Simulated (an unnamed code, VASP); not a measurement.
**GaN in VASP and in the unnamed code**

Contents of INCAR:

```
PREC = Accurate
ENCUT = 520
EDIFF = 1E-6
ISMEAR = 0
SIGMA = 0.05
LREAL = F
LASPH = T
NELM = 100
ALGO = Normal
ISIF = 2
LWAVE = F
LCHARG = F
GGA = PE
NBANDS = 26
```

KPOINTS

```
regular mesh
0
Gamma
  12 12 6
```

POSCAR

```
GaN
1.0
    3.2184289164      0.0000000000      0.0000000000
   -1.6092144582      2.7872412019      0.0000000000
    0.0000000000      0.0000000000      5.2430304702
Ga N
2 2
Direct
    0.3333333333      0.6666666667      0.9991316875
    0.6666666667      0.3333333333      0.4991316875
    0.2316732828      0.6158366414      0.3946647539
    0.6666666667      0.3333333333      0.8758683125
```

Input for the unnamed code:

```yaml
crystal:
  lattice:
    - [3.2184289164, 0.0, 0.0]
    - [-1.6092144582, 2.7872412019, 0.0]
    - [0.0, 0.0, 5.2430304702]
  atoms:
    - { symbol: Ga, position: [0.3333333333, 0.6666666667, 0.9991316875] }
    - { symbol: Ga, position: [0.6666666667, 0.3333333333, 0.4991316875] }
    - { symbol: "N", position: [0.2316732828, 0.6158366414, 0.3946647539] }
    - { symbol: "N", position: [0.6666666667, 0.3333333333, 0.8758683125] }
basis:
  ecutwfc: 420
kpoints:
  mp_grid: { grid: [12, 12, 6] }
hamiltonian:
  xc: pbe
scf:
  occupations: { method: gaussian, width: 0.05 }
output:
  forces: true
  stress: true
  eigenvalues: true
  write_density: true
  write_potential: true
  elf: true
  volumetric_format: npy
```

Alike in both runs: task single point; functional PBE; k mesh 12 × 12 × 6; occupations gaussian, width 0.05 eV; no spin polarisation.

|  | VASP | unnamed code |
| --- | --- | --- |
| version | VASP 6.6.1 | unnamed code |
| potentials or method | VASP PAW PBE potentials, release 64 (Ga_d, N), cutoff 520 eV | scalar-relativistic, plane waves, PAW |
| valence electrons in the cell | 36 | 36 |

```tsv
	VASP	unnamed code	unnamed code less VASP
gap on the k mesh at the Fermi level (eV)	1.55	1.55	-0.002
least direct gap on the mesh (eV)	1.55	1.55	-0.002
pressure (GPa)	7.1	7.2	+0.16
traceless stress, the component that is largest in VASP (GPa)	13.07	13.42	+0.354
rms of the force components (eV/Å)	2.955	3.023	+0.0681
```

Atom by atom the forces differ by 0.068 eV/Å (rms over components).

Cost of the runs:

- unnamed code: 14 s of wall time on 1 thread of an Intel Xeon 6975P-C (Granite Rapids), started by `dft run input.yaml --threads 1 --pin off --max-ram 2560MiB --backend cpu --events-out ev --progress --plain --runs-dir out`.

Each time is that of a single run on a host shared with other jobs, which can slow it. A time includes anything else that the run computed. The unnamed code was a development build. These times show the scale of the cost.
